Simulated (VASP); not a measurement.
# YbC (P4/nmm) in VASP: single point with PBE+U

Aim: the single point of YbC with PBE+U.

All numbers are computed with VASP 6.6.1; they aren't measurements. Logs are shortened: lines on timing, memory, paths and dates and some standing lists are left out, and cuts for length are marked.

## Step 1: The cell of the first run

It takes space group P4/nmm (No. 129, tetragonal). Conventional cell: a = 4.306 Å, b = 4.306 Å, c = 3.317 Å, α = 90.00°, β = 90.00°, γ = 90.00°. Yb (site symmetry 4mm) has 8 C at 2.44 to 3.06 Å and 6 Yb at 3.22 to 3.32 Å within 3.4 Å. Within 3.4 Å of C (site symmetry -4m2) lie 8 Yb at 2.44 to 3.06 Å and 6 C at 3.05 to 3.32 Å.

## Step 2: Single point, PBE+U, collinear spin

The input, INCAR:

```
SYSTEM = YbC
PREC = Accurate
ENCUT = 800
EDIFF = 1E-6
ISMEAR = 0
SIGMA = 0.05
LREAL = .False.
LASPH = .True.
NELM = 300
ALGO = All
ISIF = 2
LWAVE = .False.
LCHARG = .True.
ISPIN = 2
MAGMOM = 0.05 0.05 0 0
LORBIT = 11
LMAXMIX = 6
LDAU = .True.
LDAUTYPE = 2
LDAUL = 3 -1
LDAUU = 6 0
LDAUJ = 0 0
LDAUPRINT = 1
GGA = PE
LVHAR = .True.
NBANDS = 40
GGA_COMPAT = .False.
ISEARCH = 1
KPAR = 4
```

The input, KPOINTS:

```
Automatic mesh
0
Gamma
  4 4 6
  0 0 0
```

The input, POSCAR:

```
YbC
1.0
    4.3064542019      0.0000000000      0.0000000000
    0.0000000000      4.3064542019      0.0000000000
    0.0000000000      0.0000000000      3.3173482458
Yb C
2 2
Direct
    0.5000000000      0.0000000000      0.3444608660
    0.0000000000      0.5000000000      0.6555391340
    0.0000000000      0.0000000000      0.0000000000
    0.5000000000      0.5000000000      0.0000000000
```

Potentials or basis: VASP PAW PBE potentials, release 64 (Yb, C).

Launch:

```console
cat potpaw_PBE.64/Yb/POTCAR potpaw_PBE.64/C/POTCAR > POTCAR
mpirun -np 4 vasp_std > vasp.out
```

OUTCAR:

```text
SYSTEM = YbC
   PREC = Accurate
   ENCUT = 800
   EDIFF = 1E-6
   ISMEAR = 0
   LREAL = .False.
   LASPH = .True.
   NELM = 300
   ISIF = 2
   ISPIN = 2
   LORBIT = 11
   GGA = PE

 ion  position               nearest neighbor table
   1  0.500  0.000  0.344-   3 2.44   4 2.44   4 2.44   3 2.44   2 3.22   2 3.22   2 3.22   2 3.22
                             2 3.81   2 3.81   2 3.81   2 3.81
   2  0.000  0.500  0.656-   3 2.44   4 2.44   3 2.44   4 2.44   1 3.22   1 3.22   1 3.22   1 3.22
                             1 3.81   1 3.81   1 3.81   1 3.81
   3  0.000  0.000  0.000-   1 2.44   2 2.44   2 2.44   1 2.44
   4  0.500  0.500  0.000-   1 2.44   2 2.44   1 2.44   2 2.44

  LATTYP: Found a simple tetragonal cell.
 ALAT       =     4.3064542019
 C/A-ratio  =     0.7703201033

  Lattice vectors:

 A1 = (   4.3064542019,   0.0000000000,   0.0000000000)
 A2 = (   0.0000000000,   4.3064542019,   0.0000000000)
 A3 = (   0.0000000000,   0.0000000000,   3.3173482458)

Analysis of symmetry for initial positions (statically):
=====================================================================
 Subroutine PRICEL returns:
 Original cell was already a primitive cell.

 Routine SETGRP: Setting up the symmetry group for a
 simple tetragonal supercell.

 Subroutine GETGRP returns: Found 16 space group operations
 (whereof  8 operations were pure point group operations)
 out of a pool of 16 trial point group operations.

The static configuration has the point symmetry D_2d.
 The point group associated with its full space group is D_4h.

Analysis of symmetry for dynamics (positions and initial velocities):
=====================================================================
 Subroutine PRICEL returns:
 Original cell was already a primitive cell.

 Routine SETGRP: Setting up the symmetry group for a
 simple tetragonal supercell.

 Subroutine GETGRP returns: Found 16 space group operations
 (whereof  8 operations were pure point group operations)
 out of a pool of 16 trial point group operations.

The dynamic configuration has the point symmetry D_2d.
[... 239 lines left out ...]
  o =  1.0007  v =  0.0000  0.0000  0.0000 -0.0000 -0.9502  0.0000  0.3116  0.0000  0.0000  0.0000  0.0000  0.0000  0.0000  0.0000      0.0000  0.0000  0.0000  0.0000  0.0000  0.0000  0.0000  0.0000  0.0000  0.0000  0.0000  0.0000  0.0000  0.0000
  o =  1.0007  v = -0.3116  0.0000 -0.9502  0.0000 -0.0000 -0.0000  0.0000  0.0000  0.0000  0.0000  0.0000  0.0000  0.0000  0.0000      0.0000  0.0000  0.0000  0.0000  0.0000  0.0000  0.0000  0.0000  0.0000  0.0000  0.0000  0.0000  0.0000  0.0000
  o =  1.0036  v =  0.0000  0.0000  0.0000 -0.0000 -0.0000 -1.0000 -0.0000  0.0000  0.0000  0.0000  0.0000  0.0000  0.0000  0.0000      0.0000  0.0000  0.0000  0.0000  0.0000  0.0000  0.0000  0.0000  0.0000  0.0000  0.0000  0.0000  0.0000  0.0000

 number of electron      56.0000013 magnetization       1.1789262

 Free energy of the ion-electron system (eV)
  ---------------------------------------------------
  ext. energy  EPLUGINS =         0.00000000
  ---------------------------------------------------
  free energy    TOTEN  =       -20.91368704 eV

  energy without entropy =      -20.90940362  energy(sigma->0) =      -20.91154533

 E-fermi :   3.1196     XC(G=0): -11.7565

 val. band max:        3.0991328277   @ k =   0.2500   0.0000   0.3333
 cond. band min:       3.1266295576   @ k =   0.2500   0.2500   0.3333
 fundamental gap:      0.0274967299
 Fermi energy:         3.1195946117

 spin component 1

 k-point     1 :       0.0000    0.0000    0.0000
  band No.  band energies     occupation
      1     -48.9634      1.00000
      2     -48.8889      1.00000
      3     -21.2634      1.00000
      4     -21.2634      1.00000
      5     -20.8112      1.00000
      6     -20.7213      1.00000
[... 1021 lines left out ...]
     39      12.1501      0.00000
     40      12.1580      0.00000
 Fermi energy:         3.1195946117

 spin component 2

 k-point     1 :       0.0000    0.0000    0.0000
  band No.  band energies     occupation
      1     -48.6525      1.00000
      2     -48.5761      1.00000
      3     -21.0658      1.00000
      4     -21.0658      1.00000
      5     -20.5975      1.00000
      6     -20.5049      1.00000
[... 1021 lines left out ...]
     39      12.1470      0.00000
     40      12.1588      0.00000

------------------------ aborting loop because EDIFF is reached ----------------------------------------

  FORCE on cell =-STRESS in cart. coord.  units (eV):
  Direction    XX          YY          ZZ          XY          YZ          ZX
  --------------------------------------------------------------------------------------
  -------------------------------------------------------------------------------------
  Total       -2.0502782     -2.0502782     -2.5912087      0.0000000      0.0000000      0.0000000
  in kB      -53.3940232    -53.3940232    -67.4811146      0.0000000      0.0000000      0.0000000
  external PRESSURE =     -58.0897204 kB  Pullay stress =       0.0000000 kB

 VOLUME and BASIS-vectors are now :
 -----------------------------------------------------------------------------
  energy-cutoff  :      800.00
  volume of cell :       61.52
      direct lattice vectors                 reciprocal lattice vectors
     4.306454202  0.000000000  0.000000000     0.232209598  0.000000000  0.000000000
     0.000000000  4.306454202  0.000000000     0.000000000  0.232209598  0.000000000
     0.000000000  0.000000000  3.317348246     0.000000000  0.000000000  0.301445590

 POSITION                                       TOTAL-FORCE (eV/Angst)
 -----------------------------------------------------------------------------------
      2.15323      0.00000      1.14270         0.000000     -0.000000     -0.746793
      0.00000      2.15323      2.17465         0.000000     -0.000000      0.746793
      0.00000      0.00000      0.00000         0.000000     -0.000000      0.000000
      2.15323      2.15323      0.00000        -0.000000      0.000000      0.000000
 -----------------------------------------------------------------------------------
    total drift:                               -0.000000      0.000000     -0.000000

  FREE ENERGIE OF THE ION-ELECTRON SYSTEM (eV)
  ---------------------------------------------------
  free  energy   TOTEN  =       -20.9136870352 eV

  energy  without entropy=      -20.9094025850  energy(sigma->0) =      -20.91154481

 total charge

# of ion       s       p       d       f       tot
--------------------------------------------------
    1        2.168   6.081   0.647  13.261  22.158
    2        2.168   6.081   0.647  13.261  22.158
    3        0.913   1.309   0.000   0.000   2.221
    4        0.913   1.309   0.000   0.000   2.221
--------------------------------------------------
tot          6.162  14.779   1.295  26.523  48.757

 magnetization (x)

# of ion       s       p       d       f       tot
--------------------------------------------------
    1        0.002  -0.011  -0.004   0.721   0.708
    2        0.002  -0.011  -0.004   0.721   0.708
    3       -0.002  -0.071   0.000   0.000  -0.073
    4       -0.002  -0.071   0.000   0.000  -0.073
--------------------------------------------------
tot          0.000  -0.164  -0.008   1.442   1.269
```

stdout:

```text
POSCAR found type information on POSCAR YbC
 POSCAR found :  2 types and       4 ions
 scaLAPACK will be used
 LDA part: xc-table for (Slater+PW92), standard interpolation
[... 97 lines left out ...]
 gam= 0.992 g(H,U,f)=  0.780E-01 0.112E-01 0.403E-02 ort(H,U,f) = 0.844E-01-0.558E-01-0.293E-01
 gam= 0.992 trial= 0.189  step=  0.1254 mean=  0.1892
 gam= 1.637 g(H,U,f)=  0.994E-01 0.306E-01 0.226E-01 ort(H,U,f) = 0.133E+00-0.731E-01-0.593E-01
 gam= 1.637 trial= 0.183  step=  0.1069 mean=  0.1828
 gam= 0.961 g(H,U,f)=  0.907E-01 0.314E-01 0.246E-01 ort(H,U,f) = 0.184E+00-0.107E+00-0.770E-01
 gam= 0.961 trial= 0.175  step=  0.0781 mean=  0.1752
 gam= 0.563 g(H,U,f)=  0.637E-01 0.132E-01 0.564E-02 ort(H,U,f) = 0.101E+00-0.770E-01-0.235E-01
 gam= 0.563 trial= 0.166  step=  0
```

It took 7.1 min on 4 MPI ranks of AMD EPYC 7R13 (Zen 3), shared host; peak memory 0.53 GiB.

What came out:

```yaml
Free_energy: -20.9137 eV
Pressure: -5.8 GPa
Largest_force: 0.747 eV/Å
Net_moment: 1.18 μB per cell
Site_moments: Yb +0.71; C -0.07 μB
Valence_electrons_inside_the_program's_atomic_spheres: Yb 22.16; C 2.22
```

Forces in eV/Å, atoms in the order of the input:
```
Yb   0.000  0.000 -0.747
Yb   0.000  0.000  0.747
C    0.000  0.000  0.000
C    0.000  0.000  0.000
```

Eigenvalues of the final occupation matrices:
| site | spin | trace | eigenvalues |
| --- | --- | --- | --- |
| site 1 f | 1 | 7.00 | 1.00 1.00 1.00 1.00 1.00 1.00 1.00 |
| site 1 f | 2 | 6.28 | 0.29 1.00 1.00 1.00 1.00 1.00 1.00 |
| site 2 f | 1 | 7.00 | 1.00 1.00 1.00 1.00 1.00 1.00 1.00 |
| site 2 f | 2 | 6.28 | 0.29 1.00 1.00 1.00 1.00 1.00 1.00 |

Caveat: the k points lie up to 0.36 Å⁻¹ apart; spin-orbit coupling is left out, which moves the levels of the heavy elements.
